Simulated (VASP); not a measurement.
# InP (zincblende type) (F-43m) in VASP: single point with PBE

Aim: the single point of InP (zincblende type) with PBE.

Everything below comes from runs of VASP 6.6.1. Logs are shortened: lines on timing, memory, paths and dates and some standing lists are left out, and cuts for length are marked.

**1. The cell of the first run**

It takes space group F-43m (No. 216, cubic). Conventional cell: a = 5.838 Å, b = 5.838 Å, c = 5.838 Å, α = 90.00°, β = 90.00°, γ = 90.00°. Within 3.3 Å of In (site symmetry -43m) lie 4 P at 2.53 Å. P (site symmetry -43m) has 4 In at 2.53 Å within 3.3 Å.

**2. Single point, PBE (24.87 Å³/atom)**

INCAR

```
ALGO = Normal
EDIFF = 1E-6
ENCUT = 500
GGA = PE
GGA_COMPAT = False
ISIF = 2
ISMEAR = -1
LASPH = True
LCHARG = False
LREAL = False
LWAVE = False
NBANDS = 16
NELM = 120
PREC = Accurate
SIGMA = 0.1
```

KPOINTS

```
k-points
0
Gamma
  11 11 11
```

POSCAR

```
InP
1.0
    0.0000000000      2.9191011324      2.9191011324
    2.9191011324      0.0000000000      2.9191011324
    2.9191011324      2.9191011324      0.0000000000
In P
1 1
Direct
    0.0000000000      0.0000000000      0.0000000000
    0.2500000000      0.2500000000      0.2500000000
```

Potentials or basis: VASP PAW PBE potentials, release 64 (In_d, P).

Run with:

```console
cat potpaw_PBE.64/In_d/POTCAR potpaw_PBE.64/P/POTCAR > POTCAR
mpirun -np 1 vasp_std > vasp.out
```

OUTCAR:

```text
EDIFF = 1E-6
   ENCUT = 500
   GGA = PE
   ISIF = 2
   ISMEAR = -1
   LASPH = True
   LREAL = False
   NELM = 120
   PREC = Accurate

 ion  position               nearest neighbor table
   1  0.000  0.000  0.000-   2 2.53   2 2.53   2 2.53   2 2.53
   2  0.250  0.250  0.250-   1 2.53   1 2.53   1 2.53   1 2.53

  LATTYP: Found a face centered cubic cell.
 ALAT       =     5.8382022648

  Lattice vectors:

 A1 = (   0.0000000000,   2.9191011324,   2.9191011324)
 A2 = (   2.9191011324,   0.0000000000,   2.9191011324)
 A3 = (   2.9191011324,   2.9191011324,   0.0000000000)

Analysis of symmetry for initial positions (statically):
=====================================================================
 Subroutine PRICEL returns:
 Original cell was already a primitive cell.

 Routine SETGRP: Setting up the symmetry group for a
 face centered cubic supercell.

 Subroutine GETGRP returns: Found 24 space group operations
 (whereof 24 operations were pure point group operations)
 out of a pool of 48 trial point group operations.

The static configuration has the point symmetry T_d .

Analysis of symmetry for dynamics (positions and initial velocities):
=====================================================================
 Subroutine PRICEL returns:
 Original cell was already a primitive cell.

 Routine SETGRP: Setting up the symmetry group for a
 face centered cubic supercell.

 Subroutine GETGRP returns: Found 24 space group operations
 (whereof 24 operations were pure point group operations)
 out of a pool of 48 trial point group operations.

The dynamic configuration has the point symmetry T_d .

 Subroutine INISYM returns: Found 24 space group operations
 (whereof 24 operations are pure point group operations),
 and found     1 'primitive' translations

----------------------------------------------------------------------------------------

                                     Primitive cell

  volume of cell :      49.7482

  direct lattice vectors                    reciprocal lattice vectors
     0.000000000  2.919101132  2.919101132    -0.171285604  0.171285604  0.171285604
     2.919101132  0.000000000  2.919101132     0.171285604 -0.171285604  0.171285604
     2.919101132  2.919101132  0.000000000     0.171285604  0.171285604 -0.171285604

  length of vectors
     4.128232411  4.128232411  4.128232411     0.296675368  0.296675368  0.296675368

  position of ions in fractional coordinates (direct lattice)
     0.000000000  0.000000000  0.000000000
     0.250000000  0.250000000  0.250000000

  ion indices of the primitive-cell ions
   primitive index   ion index
                 1           1
                 2           2

----------------------------------------------------------------------------------------

 KPOINTS: k-points

Automatic generation of k-mesh.
 Grid dimensions read from file:
 generate k-points for:   11   11   11

 Generating k-lattice:

  Cartesian coordinates                     Fractional coordinates (reciprocal lattice)
    -0.015571419  0.015571419  0.015571419     0.090909091  0.000000000  0.000000000
     0.015571419 -0.015571419  0.015571419     0.000000000  0.090909091  0.000000000
     0.015571419  0.015571419 -0.015571419     0.000000000  0.000000000  0.090909091

  Length of vectors
     0.026970488  0.026970488  0.026970488

  Shift w.r.t. Gamma in fractional coordinates (k-lattice)
     0.000000000  0.000000000  0.000000000

 Subroutine IBZKPT returns following result:
 ===========================================

 Found     56 irreducible k-points:

 Following reciprocal coordinates:
            Coordinates               Weight
  0.000000  0.000000  0.000000      1.000000
  0.090909  0.000000  0.000000      8.000000
  0.181818  0.000000  0.000000      8.000000
  0.272727  0.000000  0.000000      8.000000
  0.363636  0.000000  0.000000      8.000000
  0.454545  0.000000  0.000000      8.000000
[... 16 lines left out ...]
 -0.272727  0.181818  0.000000     24.000000
 -0.181818  0.181818  0.000000     12.000000
 [... further k-points ...]
   k-points           NKPTS =     56   k-points in BZ     NKDIM =     56   number of bands    NBANDS=     16
   number of dos      NEDOS =    301   number of ions     NIONS =      2
   total plane-waves  NPLWV =  27000
   dimension x,y,z NGX =    30 NGY =   30 NGZ =   30
   dimension x,y,z NGXF=    60 NGYF=   60 NGZF=   60
   ions per type =               1   1
   NGX,Y,Z   is equivalent  to a cutoff of  12.08, 12.08, 12.08 a.u.
   NGXF,Y,Z  is equivalent  to a cutoff of  24.16, 24.16, 24.16 a.u.
 SYSTEM =  unknown system
   PREC   = accura    normal or accurate (medium, high low for compatibility)
   ISTART =      0    job   : 0-new  1-cont  2-samecut
   ICHARG =      2    charge: 1-file 2-atom 10-const
   ISPIN  =      1    spin polarized calculation?
   LNONCOLLINEAR =      F non collinear calculations
   LSORBIT =      F    spin-orbit coupling
   LASPH  =      T    aspherical Exc in radial PAW
   ENCUT  =  500.0 eV  36.75 Ry    6.06 a.u.   7.53  7.53  7.53*2*pi/ulx,y,z
   NELM   =    120;   NELMIN=  2; NELMDL= -5     # of ELM steps
   EDIFF  = 0.1E-05   stopping-criterion for ELM
   LREAL  =      F    real-space projection
   EDIFFG = 0.1E-04   stopping-criterion for IOM
   NSW    =      0    number of steps for IOM
   IBRION =     -1    ionic relax: 0-MD 1-quasi-New 2-CG
   NFREE  =      0    steps in history (QN), initial steepest desc. (CG)
   ISIF   =      2    stress and relaxation
   ISYM   =      2    0-nonsym 1-usesym 2-fastsym
   POTIM  = 0.5000    time-step for ionic-motion
   TEBEG  =    0.0;   TEEND  =   0.0 temperature during run
   PSTRESS=    0.0 pullay stress
   NELECT =      18.0000    total number of electrons
   NUPDOWN=      -1.0000    fix difference up-down
   EMIN   =  10.00;   EMAX   =-10.00  energy-range for DOS
   EFERMI =   0.00;   METHOD = LEGACY
   ISMEAR =    -1;   SIGMA  =   0.10  broadening in eV -4-tet -1-fermi 0-gaus
   EFERMI_NEDOS =   21; number of points for ismear=-14 and -15
   IALGO  =     38    algorithm
   IMIX   =      4    mixing-type and parameters
     AMIX     =   0.40;   BMIX     =  1.00
     AMIX_MAG =   1.60;   BMIX_MAG =  1.00
  volume/ion in A,a.u.               =      24.87       167.86
  Fermi-wavevector in a.u.,A,eV,Ry     =   1.166559  2.204476 18.515607  1.360859
  Thomas-Fermi vector in A             =   2.303070
   LORBIT       =      0    0 simple, 1 ext, 2 COOP (PROOUT), +10 PAW based schemes
   GGA     = PE    functional components
   LHFCALC =     F    Hartree Fock is set to
   AEXX    =    0.0000 exact exchange contribution
   IVDW    =     0    specifies the selected vdW correction
   LEPSILON=     F    determine dielectric tensor
   LRPA    =     F    only Hartree local field effects (RPA)
 non-spin polarized calculation
  energy-cutoff  :      500.00
  volume of cell :       49.75
 maximum number of plane-waves:      1295
 NGX is ok and might be reduce to    30

 number of electron      18.0000011 magnetization

 Free energy of the ion-electron system (eV)
  ---------------------------------------------------
  ext. energy  EPLUGINS =         0.00000000
  ---------------------------------------------------
  free energy    TOTEN  =        -8.36901419 eV

  energy without entropy =       -8.36888628  energy(sigma->0) =       -8.36895023

 E-fermi :   5.8410     XC(G=0):  -9.3357

 val. band max:        5.3163889615   @ k =   0.0000   0.0000   0.0000
 cond. band min:       6.0926545471   @ k =   0.0000   0.0000   0.0000
 fundamental gap:      0.7762655856
 Fermi energy:         5.8409559813

 k-point     1 :       0.0000    0.0000    0.0000
  band No.  band energies     occupation
      1      -8.8918      2.00000
      2      -8.8918      2.00000
      3      -8.8918      2.00000
      4      -8.7337      2.00000
      5      -8.7337      2.00000
      6      -6.2815      2.00000
[... 8 lines left out ...]
     15      14.7852      0.00000
     16      14.7852      0.00000

 k-point     2 :       0.0909    0.0000    0.0000
  band No.  band energies     occupation
      1      -8.9028      2.00000
      2      -8.8875      2.00000
      3      -8.8875      2.00000
      4      -8.7337      2.00000
      5      -8.7337      2.00000
      6      -6.1846      2.00000
[... 8 lines left out ...]
     15      14.3518      0.00000
     16      14.4382      0.00000

 k-point     3 :       0.1818    0.0000    0.0000
  band No.  band energies     occupation
      1      -8.9312      2.00000
      2      -8.8768      2.00000
      3      -8.8768      2.00000
      4      -8.7330      2.00000
      5      -8.7330      2.00000
      6      -5.9036      2.00000
[... 8 lines left out ...]
     15      13.9028      0.00000
     16      14.8060      0.00000

 k-point     4 :       0.2727    0.0000    0.0000
  band No.  band energies     occupation
      1      -8.9663      2.00000
      2      -8.8647      2.00000
      3      -8.8647      2.00000
      4      -8.7299      2.00000
      5      -8.7299      2.00000
      6      -5.4724      2.00000
[... 8 lines left out ...]
     15      14.0059      0.00000
     16      14.3833      0.00000
[... 324 lines left out ...]
 k-point    22 :      -0.3636    0.1818    0.0000
  band No.  band energies     occupation
      1      -9.0200      2.00000
      2      -8.8438      2.00000
      3      -8.8346      2.00000
      4      -8.7292      2.00000
      5      -8.7274      2.00000
      6      -4.4347      2.00000
[... 8 lines left out ...]
     15      15.0458      0.00000
     16      16.3650      0.00000

 k-point    23 :      -0.2727    0.1818    0.0000
  band No.  band energies     occupation
      1      -9.0018      2.00000
      2      -8.8478      2.00000
      3      -8.8448      2.00000
      4      -8.7358      2.00000
      5      -8.7255      2.00000
      6      -4.8644      2.00000
[... 8 lines left out ...]
     15      15.9069      0.00000
     16      16.5906      0.00000

 k-point    24 :      -0.1818    0.1818    0.0000
  band No.  band energies     occupation
      1      -8.9770      2.00000
      2      -8.8589      2.00000
      3      -8.8546      2.00000
      4      -8.7391      2.00000
      5      -8.7253      2.00000
      6      -5.3289      2.00000
[... 8 lines left out ...]
     15      15.1609      0.00000
     16      16.5347      0.00000

 [... further k-points ...]

------------------------ aborting loop because EDIFF is reached ----------------------------------------

  FORCE on cell =-STRESS in cart. coord.  units (eV):
  Direction    XX          YY          ZZ          XY          YZ          ZX
  --------------------------------------------------------------------------------------
  -------------------------------------------------------------------------------------
  Total        1.2972062      1.2972062      1.2972062      0.0000000      0.0000000      0.0000000
  in kB       41.7774754     41.7774754     41.7774754      0.0000000      0.0000000      0.0000000
  external PRESSURE =      41.7774754 kB  Pullay stress =       0.0000000 kB

 VOLUME and BASIS-vectors are now :
 -----------------------------------------------------------------------------
  energy-cutoff  :      500.00
  volume of cell :       49.75
      direct lattice vectors                 reciprocal lattice vectors
     0.000000000  2.919101132  2.919101132    -0.171285604  0.171285604  0.171285604
     2.919101132  0.000000000  2.919101132     0.171285604 -0.171285604  0.171285604
     2.919101132  2.919101132  0.000000000     0.171285604  0.171285604 -0.171285604

 POSITION                                       TOTAL-FORCE (eV/Angst)
 -----------------------------------------------------------------------------------
      0.00000      0.00000      0.00000         0.000000     -0.000000     -0.000000
      1.45955      1.45955      1.45955        -0.000000      0.000000      0.000000
 -----------------------------------------------------------------------------------
    total drift:                                0.000000      0.000000      0.000000

  FREE ENERGIE OF THE ION-ELECTRON SYSTEM (eV)
  ---------------------------------------------------
  free  energy   TOTEN  =        -8.3690141910 eV

  energy  without entropy=       -8.3688862762  energy(sigma->0) =       -8.36895023
```

Wall time 35 s (1 thread of Intel Xeon 8481C, shared host); peak memory 0.19 GiB.

What came out:

```
Free energy            : -8.3690 eV
Pressure               : 4.2 GPa
Band gap on the k mesh : 0.78 eV
```

Caveat: the cell stands under pressure; semilocal functionals underestimate gaps, and a narrow one can read as zero; spin-orbit coupling is left out, which moves the levels of the heavy elements.
